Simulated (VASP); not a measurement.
Here is a VASP 6.6.1 calculation.

File INCAR:

```
SYSTEM = Ti12C13
PREC = Accurate
ENCUT = 520
EDIFF = 1E-7
ISMEAR = 0
SIGMA = 0.1
LREAL = .False.
LASPH = .True.
NELM = 120
ALGO = Normal
ISIF = 2
LWAVE = .False.
LCHARG = .False.
LDIPOL = .True.
IDIPOL = 3
DIPOL = 0.5 0.5 0.316
GGA = CA
IBRION = 2
NSW = 36
EDIFFG = -0.025
GGA_COMPAT = .False.
NELMIN = 4
NELMDL = -8
KPAR = 4
```

The input KPOINTS:

```
Automatic mesh
0
Gamma
  5 5 1
  0 0 0
```

POSCAR

```
Ti12C13
1.0
    6.0257129982      0.0000000000      0.0000000000
    0.0000000000      6.0257129982      0.0000000000
    0.0000000000      0.0000000000     19.7334903671
Ti C
12 13
Selective dynamics
Direct
    0.2500000000      0.2500000000      0.2027010896  F F F
    0.2500000000      0.7500000000      0.2027010896  F F F
    0.7500000000      0.2500000000      0.2027010896  F F F
    0.7500000000      0.7500000000      0.2027010896  F F F
    0.0000000000      0.0000000000      0.3085377016  F F F
    0.0000000000      0.5000000000      0.3085377016  F F F
    0.5000000000      0.0000000000      0.3085377016  F F F
    0.5000000000      0.5000000000      0.3085377016  F F F
    0.2500000000      0.2500000000      0.4124330642  F F F
    0.2500000000      0.7500000000      0.4124330642  F F F
    0.7500000000      0.2500000000      0.4124330642  F F F
    0.7500000000      0.7500000000      0.4124330642  F F F
    0.0000000000      0.0000000000      0.2027010896  F F F
    0.0000000000      0.5000000000      0.2027010896  F F F
    0.5000000000      0.0000000000      0.2027010896  F F F
    0.5000000000      0.5000000000      0.2027010896  F F F
    0.2500000000      0.2500000000      0.3079312156  F F F
    0.2500000000      0.7500000000      0.3079312156  F F F
    0.7500000000      0.2500000000      0.3079312156  F F F
    0.7500000000      0.7500000000      0.3079312156  F F F
    0.0000000000      0.0000000000      0.4172343673  F F F
    0.0000000000      0.5000000000      0.4172343673  F F F
    0.5000000000      0.0000000000      0.4172343673  F F F
    0.5000000000      0.5000000000      0.4172343673  F F F
    0.0000000000      0.0000000000      0.4942607813  F F T
```

Potentials or basis: VASP PAW LDA potentials, release 64 (Ti_sv, C).

The run is started by

```console
$ cat potpaw_LDA.64/Ti_sv/POTCAR potpaw_LDA.64/C/POTCAR > POTCAR
$ mpirun -np 4 vasp_std > vasp.out
```

(1) What does it give for the band gap on the k mesh?

(2) What does it give for the energy gained by relaxing?

Results:

(1) zero (bands 98 and 99 overlap by 0.13 eV).

(2) 34.3 meV/atom.

Time and hardware: the LDA relaxation behind this (25 atoms in its input) took 48 min (wall time) on 4 MPI ranks of AMD EPYC 7R43 (Zen 3). The host was shared with other jobs.
